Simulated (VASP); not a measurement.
# TaNbO (P-1) in VASP: a series of runs

TaNbO is run at these levels: PBE; tasks: single point, relaxation of cell and atoms.

Program: VASP 6.6.1. These are calculated values, not measurements. Logs are shortened: lines on timing, memory, paths and dates and some standing lists are left out, and cuts for length are marked.

**1. The cell of the first run**

The typed cell holds 3 atoms: a = 2.951 Å, b = 3.298 Å, c = 4.164 Å, α = 95.23°, β = 95.83°, γ = 90.53°.

**2. Single point, PBE**

INCAR reads:

```
PREC = Accurate
ENCUT = 520
EDIFF = 1E-6
ISMEAR = 0
SIGMA = 0.1
LREAL = F
LASPH = T
NELM = 80
ALGO = Normal
ISIF = 2
LWAVE = F
LCHARG = T
GGA = PE
LELF = T
LVHAR = T
NBANDS = 22
```

KPOINTS reads:

```
regular mesh
0
Gamma
  6 6 4
```

POSCAR reads:

```
TaNbO
1.0
    2.9509502892      0.0000000000      0.0000000000
   -0.0303247282      3.2979743876      0.0000000000
   -0.4232574367     -0.3837995170      4.1250708835
Ta Nb O
1 1 1
Direct
    0.0000000000      0.0000000000      0.0000000000
    0.5000000000      0.5000000000      0.5000000000
    0.0000000000      0.0000000000      0.5000000000
```

Potentials or basis: VASP PAW PBE potentials, release 64 (Ta_pv, Nb_sv, O).

Started as:

```sh
> cat potpaw_PBE.64/Ta_pv/POTCAR potpaw_PBE.64/Nb_sv/POTCAR potpaw_PBE.64/O/POTCAR > POTCAR
> mpirun -np 1 vasp_std > vasp.out
```

OUTCAR:

```text
PREC = Accurate
   ENCUT = 520
   EDIFF = 1E-6
   ISMEAR = 0
   LREAL = F
   LASPH = T
   NELM = 80
   ISIF = 2
   GGA = PE

 ion  position               nearest neighbor table
   1  0.000  0.000  0.000-   3 2.08   3 2.08   2 2.82   2 2.82   2 3.05   2 3.05   2 3.05   2 3.05
                             2 3.23   2 3.23
   2  0.500  0.500  0.500-   3 2.20   3 2.20   3 2.22   3 2.22   1 2.82   1 2.82   1 3.05   1 3.05
                             1 3.05   1 3.05   1 3.23   1 3.23
   3  0.000  0.000  0.500-   1 2.08   1 2.08   2 2.20   2 2.20   2 2.22   2 2.22

  LATTYP: Found a triclinic cell.
 ALAT       =     2.9509502892
 B/A-ratio  =     2.6449621698
 C/A-ratio  =     1.8106393592
 COS(alpha) =     0.0038157017
 COS(beta)  =     0.6315067038
 COS(gamma) =     0.7058117452

  Lattice vectors:

 A1 = (   2.9509502892,   0.0000000000,   0.0000000000)
 A2 = (   5.5089678699,  -3.6817739046,   4.1250708835)
 A3 = (   3.3742077259,   0.3837995170,  -4.1250708835)

Analysis of symmetry for initial positions (statically):
=====================================================================
 Subroutine PRICEL returns:
 Original cell was already a primitive cell.

 Routine SETGRP: Setting up the symmetry group for a
 triclinic supercell.

 Subroutine GETGRP returns: Found  2 space group operations
 (whereof  2 operations were pure point group operations)
 out of a pool of  2 trial point group operations.

The static configuration has the point symmetry S_2 .

Analysis of symmetry for dynamics (positions and initial velocities):
=====================================================================
 Subroutine PRICEL returns:
 Original cell was already a primitive cell.

 Routine SETGRP: Setting up the symmetry group for a
 triclinic supercell.

 Subroutine GETGRP returns: Found  2 space group operations
 (whereof  2 operations were pure point group operations)
 out of a pool of  2 trial point group operations.

The dynamic configuration has the point symmetry S_2 .

 Subroutine INISYM returns: Found  2 space group operations
 (whereof  2 operations are pure point group operations),
 and found     1 'primitive' translations

----------------------------------------------------------------------------------------

                                     Primitive cell

  volume of cell :      40.1458

  direct lattice vectors                    reciprocal lattice vectors
     2.950950289  0.000000000  0.000000000     0.338873889  0.003115930  0.035060437
    -0.030324728  3.297974388  0.000000000     0.000000000  0.303216424  0.028211471
    -0.423257437 -0.383799517  4.125070884     0.000000000  0.000000000  0.242420077

  length of vectors
     2.950950289  3.298113802  4.164451791     0.340697015  0.304526004  0.242420077

  position of ions in fractional coordinates (direct lattice)
     0.000000000  0.000000000  0.000000000
     0.500000000  0.500000000  0.500000000
     0.000000000  1.000000000  0.500000000

  ion indices of the primitive-cell ions
   primitive index   ion index
                 1           1
                 2           2
                 3           3

----------------------------------------------------------------------------------------

 KPOINTS: regular mesh

Automatic generation of k-mesh.
 Grid dimensions read from file:
 generate k-points for:    6    6    4

 Generating k-lattice:

  Cartesian coordinates                     Fractional coordinates (reciprocal lattice)
     0.056478981  0.000519322  0.005843406     0.166666667 -0.000000000  0.000000000
     0.000000000  0.050536071  0.004701912     0.000000000  0.166666667  0.000000000
     0.000000000  0.000000000  0.060605019     0.000000000  0.000000000  0.250000000

  Length of vectors
     0.056782836  0.050754334  0.060605019

  Shift w.r.t. Gamma in fractional coordinates (k-lattice)
     0.000000000  0.000000000  0.000000000

 Subroutine IBZKPT returns following result:
 ===========================================

 Found     76 irreducible k-points:

 Following reciprocal coordinates:
            Coordinates               Weight
  0.000000  0.000000  0.000000      1.000000
  0.166667 -0.000000  0.000000      2.000000
  0.333333 -0.000000  0.000000      2.000000
  0.500000 -0.000000  0.000000      1.000000
  0.000000  0.166667 -0.000000      2.000000
  0.166667  0.166667 -0.000000      2.000000
[... 16 lines left out ...]
  0.333333 -0.000000  0.250000      2.000000
  0.500000 -0.000000  0.250000      2.000000
 [... further k-points ...]
   k-points           NKPTS =     76   k-points in BZ     NKDIM =     76   number of bands    NBANDS=     22
   number of dos      NEDOS =    301   number of ions     NIONS =      3
   total plane-waves  NPLWV =  21504
   dimension x,y,z NGX =    24 NGY =   28 NGZ =   32
   dimension x,y,z NGXF=    48 NGYF=   56 NGZF=   64
   ions per type =               1   1   1
   NGX,Y,Z   is equivalent  to a cutoff of  13.52, 14.11, 12.77 a.u.
   NGXF,Y,Z  is equivalent  to a cutoff of  27.04, 28.23, 25.55 a.u.
 SYSTEM =  unknown system
   PREC   = accura    normal or accurate (medium, high low for compatibility)
   ISTART =      0    job   : 0-new  1-cont  2-samecut
   ICHARG =      2    charge: 1-file 2-atom 10-const
   ISPIN  =      1    spin polarized calculation?
   LNONCOLLINEAR =      F non collinear calculations
   LSORBIT =      F    spin-orbit coupling
   LASPH  =      T    aspherical Exc in radial PAW
   ENCUT  =  520.0 eV  38.22 Ry    6.18 a.u.   5.49  6.13  7.74*2*pi/ulx,y,z
   NELM   =     80;   NELMIN=  2; NELMDL= -5     # of ELM steps
   EDIFF  = 0.1E-05   stopping-criterion for ELM
   LREAL  =      F    real-space projection
   EDIFFG = 0.1E-04   stopping-criterion for IOM
   NSW    =      0    number of steps for IOM
   IBRION =     -1    ionic relax: 0-MD 1-quasi-New 2-CG
   NFREE  =      0    steps in history (QN), initial steepest desc. (CG)
   ISIF   =      2    stress and relaxation
   ISYM   =      2    0-nonsym 1-usesym 2-fastsym
   POTIM  = 0.5000    time-step for ionic-motion
   TEBEG  =    0.0;   TEEND  =   0.0 temperature during run
   PSTRESS=    0.0 pullay stress
   NELECT =      30.0000    total number of electrons
   NUPDOWN=      -1.0000    fix difference up-down
   EMIN   =  10.00;   EMAX   =-10.00  energy-range for DOS
   EFERMI =   0.00;   METHOD = LEGACY
   ISMEAR =     0;   SIGMA  =   0.10  broadening in eV -4-tet -1-fermi 0-gaus
   EFERMI_NEDOS =   21; number of points for ismear=-14 and -15
   IALGO  =     38    algorithm
   IMIX   =      4    mixing-type and parameters
     AMIX     =   0.40;   BMIX     =  1.00
     AMIX_MAG =   1.60;   BMIX_MAG =  1.00
  volume/ion in A,a.u.               =      13.38        90.31
  Fermi-wavevector in a.u.,A,eV,Ry     =   1.485599  2.807376 30.028134  2.207006
  Thomas-Fermi vector in A             =   2.598991
   LORBIT       =      0    0 simple, 1 ext, 2 COOP (PROOUT), +10 PAW based schemes
   GGA     = PE    functional components
   LHFCALC =     F    Hartree Fock is set to
   AEXX    =    0.0000 exact exchange contribution
   IVDW    =     0    specifies the selected vdW correction
   LEPSILON=     F    determine dielectric tensor
   LRPA    =     F    only Hartree local field effects (RPA)
 non-spin polarized calculation
 Gauss-broadening in eV      SIGMA  =   0.10
  energy-cutoff  :      520.00
  volume of cell :       40.15
 maximum number of plane-waves:      1096
 NGX is ok and might be reduce to    24
   NGX = 11   NGY = 13   NGZ = 15

 number of electron      30.0000006 magnetization

 Free energy of the ion-electron system (eV)
  ---------------------------------------------------
  ext. energy  EPLUGINS =         0.00000000
  ---------------------------------------------------
  free energy    TOTEN  =       -29.88264308 eV

  energy without entropy =      -29.87527295  energy(sigma->0) =      -29.87895802

 E-fermi :  10.0417     XC(G=0): -12.8493

 val. band max:       10.0365816074   @ k =   0.1667  -0.0000   0.2500
 cond. band min:      10.0437550575   @ k =   0.1667   0.5000   0.2500
 fundamental gap:      0.0071734500
 Fermi energy:        10.0417458732

 k-point     1 :       0.0000    0.0000    0.0000
  band No.  band energies     occupation
      1     -45.6195      2.00000
      2     -25.2340      2.00000
      3     -24.6311      2.00000
      4     -24.3609      2.00000
      5     -21.8275      2.00000
      6     -21.5047      2.00000
[... 14 lines left out ...]
     21      14.3021      0.00000
     22      15.0217      0.00000

 k-point     2 :       0.1667   -0.0000    0.0000
  band No.  band energies     occupation
      1     -45.5988      2.00000
      2     -25.2047      2.00000
      3     -24.6131      2.00000
      4     -24.5078      2.00000
      5     -21.8037      2.00000
      6     -21.7611      2.00000
[... 14 lines left out ...]
     21      13.3880      0.00000
     22      14.1856      0.00000

 k-point     3 :       0.3333   -0.0000    0.0000
  band No.  band energies     occupation
      1     -45.5571      2.00000
      2     -25.1482      2.00000
      3     -24.8004      2.00000
      4     -24.5643      2.00000
      5     -22.2407      2.00000
      6     -21.7551      2.00000
[... 14 lines left out ...]
     21      13.9007      0.00000
     22      14.3531      0.00000
[... 476 lines left out ...]
 k-point    23 :       0.3333   -0.0000    0.2500
  band No.  band energies     occupation
      1     -45.5571      2.00000
      2     -25.2152      2.00000
      3     -24.8048      2.00000
      4     -24.5581      2.00000
      5     -22.1920      2.00000
      6     -21.7619      2.00000
[... 14 lines left out ...]
     21      14.3722      0.00000
     22      15.1969      0.00000

 k-point    24 :       0.5000   -0.0000    0.2500
  band No.  band energies     occupation
      1     -45.5356      2.00000
      2     -25.2214      2.00000
      3     -24.9559      2.00000
      4     -24.5463      2.00000
      5     -22.3784      2.00000
      6     -21.7260      2.00000
[... 14 lines left out ...]
     21      15.4177      0.00000
     22      15.8083      0.00000

 [... further k-points ...]

------------------------ aborting loop because EDIFF is reached ----------------------------------------

  FORCE on cell =-STRESS in cart. coord.  units (eV):
  Direction    XX          YY          ZZ          XY          YZ          ZX
  --------------------------------------------------------------------------------------
  -------------------------------------------------------------------------------------
  Total       -0.5963198      0.6601177      6.2727039      0.1267808      1.3386214      0.8939824
  in kB      -23.7984800     26.3445863    250.3368502      5.0596869     53.4229376     35.6778741
  external PRESSURE =      84.2943188 kB  Pullay stress =       0.0000000 kB

 VOLUME and BASIS-vectors are now :
 -----------------------------------------------------------------------------
  energy-cutoff  :      520.00
  volume of cell :       40.15
      direct lattice vectors                 reciprocal lattice vectors
     2.950950289  0.000000000  0.000000000     0.338873889  0.003115930  0.035060437
    -0.030324728  3.297974388  0.000000000     0.000000000  0.303216424  0.028211471
    -0.423257437 -0.383799517  4.125070884     0.000000000  0.000000000  0.242420077

 POSITION                                       TOTAL-FORCE (eV/Angst)
 -----------------------------------------------------------------------------------
      0.00000      0.00000      0.00000         0.000000     -0.000000      0.000000
      1.24868      1.45709      2.06254         0.000000      0.000000      0.000000
     -0.21163     -0.19190      2.06254         0.000000      0.000000      0.000000
 -----------------------------------------------------------------------------------
    total drift:                                0.000000      0.000000     -0.000000

  FREE ENERGIE OF THE ION-ELECTRON SYSTEM (eV)
  ---------------------------------------------------
  free  energy   TOTEN  =       -29.8826430778 eV

  energy  without entropy=      -29.8752729527  energy(sigma->0) =      -29.87895802
```

Run time: 43 s. Hardware: 1 thread of Intel Xeon 6975P-C, shared host; peak memory 0.21 GiB.

Results:

```
Free energy            : -29.8826 eV
Pressure               : 8.4 GPa
Band gap on the k mesh : zero (band 15 reaches 11.63 eV, above the bottom of band 16 at 9.61 eV)
```

Caveat: the k points lie up to 0.38 Å⁻¹ apart; spin-orbit coupling is left out, which moves the levels of the heavy elements.

**3. Relaxation of cell and atoms, PBE**

INCAR reads:

```
SYSTEM = TaNbO
PREC = Accurate
ENCUT = 600
EDIFF = 1E-7
ISMEAR = 0
SIGMA = 0.1
LREAL = .False.
LASPH = .True.
NELM = 100
ALGO = Normal
ISIF = 3
LWAVE = .False.
LCHARG = .False.
GGA = PE
IBRION = 2
NSW = 90
EDIFFG = -0.04
```

KPOINTS reads:

```
Automatic mesh
0
Gamma
  6 6 4
  0 0 0
```

POSCAR is that of step 2.

Potentials or basis: VASP PAW PBE potentials, release 64 (Ta_pv, Nb_sv, O).

Started as:

```sh
> cat potpaw_PBE.64/Ta_pv/POTCAR potpaw_PBE.64/Nb_sv/POTCAR potpaw_PBE.64/O/POTCAR > POTCAR
> mpirun -np 1 vasp_std > vasp.out
```

It took 8.3 min on 1 thread of Intel Xeon 6975P-C, shared host; peak memory 0.24 GiB.

The run converged. Its results:

```yaml
Free_energy: -30.2551 eV
Relaxed_volume: 13.73 Å³/atom
Relaxed_cell: a = 2.772 Å, b = 3.412 Å, c = 4.355 Å, α = 89.89°, β = 90.00°, γ = 90.01°
Space_group_after_relaxing_to_0.05_Å: Pmmm (No. 47)
Energy_gained_by_relaxing: 123.1 meV/atom
Ionic_steps: 15
Pressure_after_relaxing: 0.0 GPa
Band_gap_on_the_k_mesh: zero (band 15 reaches 11.12 eV, above the bottom of band 16 at 8.96 eV)
```

Stress tensor (GPa, compression positive):
```
 0.21  0.03  0.01
 0.03 -0.16 -0.12
 0.01 -0.12 -0.19
```

The path:
```tsv
step	energy change (eV)	largest force (eV/Å)	pressure (GPa)	volume (Å³)
1	0.0000	0.0000	8.35	40.15
2	-0.1155	0.0000	-14.03	44.17
3	-0.1899	0.0000	-6.83	42.48
4	-0.2918	0.0000	4.10	40.51
5	-0.2999	0.0000	1.56	40.89
6	-0.3489	0.0000	0.63	41.03
7	-0.3578	0.0000	0.28	41.12
8	-0.3606	0.0000	0.35	41.09
9	-0.3607	0.0000	0.33	41.10
10	-0.3677	0.0000	-0.54	41.27
11	-0.3677	0.0000	-0.48	41.25
12	-0.3689	0.0000	0.73	41.04
13	-0.3689	0.0000	0.49	41.09
14	-0.3691	0.0000	-0.38	41.24
15	-0.3693	0.0000	-0.05	41.18
```

Final structure:
```yaml
crystal:
  lattice:
    - [2.76881, 0.00811, 0.13003]
    - [-0.01765, 3.40835, 0.15230]
    - [-0.20341, -0.18692, 4.34576]
  atoms:
    - { symbol: Ta, position: [0.00000, 0.00000, 0.00000] }
    - { symbol: Nb, position: [0.50000, 0.50000, 0.50000] }
    - { symbol: O, position: [0.00000, 0.00000, 0.50000] }
```

Levels at points of the mesh, in eV from the Fermi level:
| k point | band 13 | band 14 | band 15 | band 16 | band 17 | band 18 |
| --- | --- | --- | --- | --- | --- | --- |
| (0.00, 0.00, 0.00) | -4.18 | -2.15 | -1.36 | 0.99 | 1.59 | 1.87 |
| (0.50, 0.00, 0.00) | -1.88 | -1.39 | -0.60 | -0.36 | 0.82 | 1.15 |
| (0.00, 0.50, 0.00) | -2.79 | -1.73 | -1.01 | 0.85 | 2.37 | 2.53 |
| (0.50, 0.50, 0.00) | -4.01 | -3.98 | 1.44 | 2.22 | 3.44 | 3.79 |
| (0.00, 0.00, 0.50) | -3.49 | -2.23 | -0.42 | -0.37 | 1.65 | 1.85 |
| (0.50, 0.00, 0.50) | -1.80 | -1.75 | 1.02 | 2.51 | 2.72 | 3.28 |
| (0.00, 0.50, 0.50) | -2.21 | -1.01 | -0.59 | 1.15 | 1.52 | 3.84 |
| (0.50, 0.50, 0.50) | -2.77 | -1.59 | -0.21 | 0.81 | 1.24 | 1.68 |

Caveat: the k points lie up to 0.38 Å⁻¹ apart in the final cell; spin-orbit coupling is left out, which moves the levels of the heavy elements.
